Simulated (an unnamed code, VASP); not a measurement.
## ScAgTe2 in VASP and in the unnamed code

INCAR

```
PREC = Accurate
ENCUT = 520
EDIFF = 1E-6
ISMEAR = 0
SIGMA = 0.01
LREAL = False
LASPH = True
NELM = 60
ALGO = Normal
ISIF = 2
LWAVE = False
LCHARG = False
GGA = PE
NBANDS = 25
```

File KPOINTS:

```
Automatic mesh
0
Gamma
  8 8 8
```

The input POSCAR:

```
ScAgTe2
1.0
    2.1060068624      1.2159036289      7.0056316388
   -2.1060068624      1.2159036289      7.0056316388
    0.0000000000     -2.4318072578      7.0056316388
Ag Sc Te
1 1 2
Direct
    1.0000000000      0.0000000000      0.0000000000
    0.5000000000      0.5000000000      0.5000000000
    0.2465396917      0.2465396917      0.2465396917
    0.7534603083      0.7534603083      0.7534603083
```

Input for the unnamed code:

```yaml
crystal:
  lattice:
    - [2.1060068624, 1.2159036289, 7.0056316388]
    - [-2.1060068624, 1.2159036289, 7.0056316388]
    - [0.0, -2.4318072578, 7.0056316388]
  atoms:
    - { symbol: Ag, position: [1.0, 0.0, 0.0] }
    - { symbol: Sc, position: [0.5, 0.5, 0.5] }
    - { symbol: Te, position: [0.2465396917, 0.2465396917, 0.2465396917] }
    - { symbol: Te, position: [0.7534603083, 0.7534603083, 0.7534603083] }
kpoints:
  mp_grid: { grid: [8, 8, 8] }
  band_path:
    path:
      - [0.0, 0.0, 0.0]
      - [0.5, 0.5, 0.5]
      - [0.8132510794, 0.1867489206, 0.5]
      - [0.5, -0.1867489206, 0.1867489206]
      - [0.5, 0.0, 0.0]
      - [0.3433744603, -0.3433744603, 0.0]
      - [0.6566255397, 0.0, 0.3433744603]
      - [0.5, 0.0, 0.5]
      - [0.0, 0.5, 0.5]
    npoints: 1
hamiltonian:
  xc: pbe
scf:
  occupations: { method: fixed }
  n_extra_bands: 5
output:
  forces: true
  stress: true
  eigenvalues: true
```

Alike in both runs: task single point; functional PBE; k mesh 8 × 8 × 8; no spin polarisation.

|  | VASP | unnamed code |
| --- | --- | --- |
| version | VASP 6.6.1 | unnamed code |
| potentials or method | VASP PAW PBE potentials, release 64 (Ag, Sc_sv, Te) | plane waves, PAW |
| plane-wave cutoff (eV) | 520 | 420 |
| occupations | gaussian, width 0.01 eV | fixed |
| valence electrons in the cell | 34 | 62 |

VASP gave:

```
gap on the k mesh at the Fermi level (eV) : 0.29
pressure (GPa)                            : 0.4
rms of the force components (eV/Å)        : 0.030
```

Problem. Estimate the unnamed code's values.

Solution. gap on the k mesh at the Fermi level (eV): 0.30; pressure (GPa): 0.4; rms of the force components (eV/Å): 0.023.

Atom by atom the forces differ by 0.007 eV/Å (rms over components). VASP's potentials hold 34 valence electrons a cell and the unnamed code's 62, so a difference there can come from the potentials and not from the codes.

Spin-orbit coupling is off throughout.

Cost of the runs:

- unnamed code: 16 s of wall time on 2 threads of an Arm Neoverse N1, started by `dft run input.yaml --threads 2 --pin off --max-ram 2764MiB --backend cpu --events-out ev --progress --plain --runs-dir out`.

Each time is that of a single run on a shared host, so it is rough. A time includes anything else that the run computed. The unnamed code was a development build. These times show the scale of the cost.
